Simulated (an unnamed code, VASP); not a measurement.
**PbO in VASP and in the unnamed code**

```xyz
8
Lattice="11.0053 0.0000 0.0000 0.0000 3.8476 0.0000 0.0000 0.0000 4.5328" Properties=species:S:1:pos:R:3 pbc="T T T"
Pb    1.3316    0.9619    0.4805
Pb    9.6737    2.8857    4.0524
Pb    4.1710    2.8857    2.7469
Pb    6.8343    0.9619    1.7859
O     9.3765    0.9619    2.2800
O     1.6288    2.8857    2.2528
O     7.1314    2.8857    0.0136
O     3.8739    0.9619    4.5192
```

Alike in both runs: task single point; functional PBE; k mesh 2 × 6 × 4; occupations gaussian, width 0.1 eV; no spin polarisation.

|  | VASP | unnamed code |
| --- | --- | --- |
| version | VASP 6.6.1 | unnamed code |
| potentials or method | VASP PAW PBE potentials, release 64 (Pb_d, O) | scalar-relativistic, plane waves, PAW |
| plane-wave cutoff (eV) | 520 | 420 |
| valence electrons in the cell | 80 | 80 |

|  | VASP | unnamed code | unnamed code less VASP |
| --- | --- | --- | --- |
| gap on the k mesh at the Fermi level (eV) | 0.90 | 0.90 | -0.001 |
| least direct gap on the mesh (eV) | 1.02 | 1.02 | +0.001 |
| pressure (GPa) | -12.2 | -12.1 | +0.06 |
| traceless stress, the component that is largest in VASP (GPa) | -3.83 | -3.81 | +0.011 |
| rms of the force components (eV/Å) | 1.097 | 1.103 | +0.0060 |

Atom by atom the forces differ by 0.006 eV/Å (rms over components). The functional is the same, so the differences come from potentials, cutoffs and numerics.

Spin-orbit coupling is off throughout.

Run times:

- unnamed code: 15 s of wall time on 1 thread of an Arm Neoverse V1, started by `dft run input.yaml --threads 1 --pin off --max-ram 2560MiB --backend cpu --events-out ev --progress --plain --runs-dir out`.

Each run was timed once on a host shared with other jobs, which can slow it. A time includes anything else that the run computed. The unnamed code was a development build. These times show the scale of the cost.
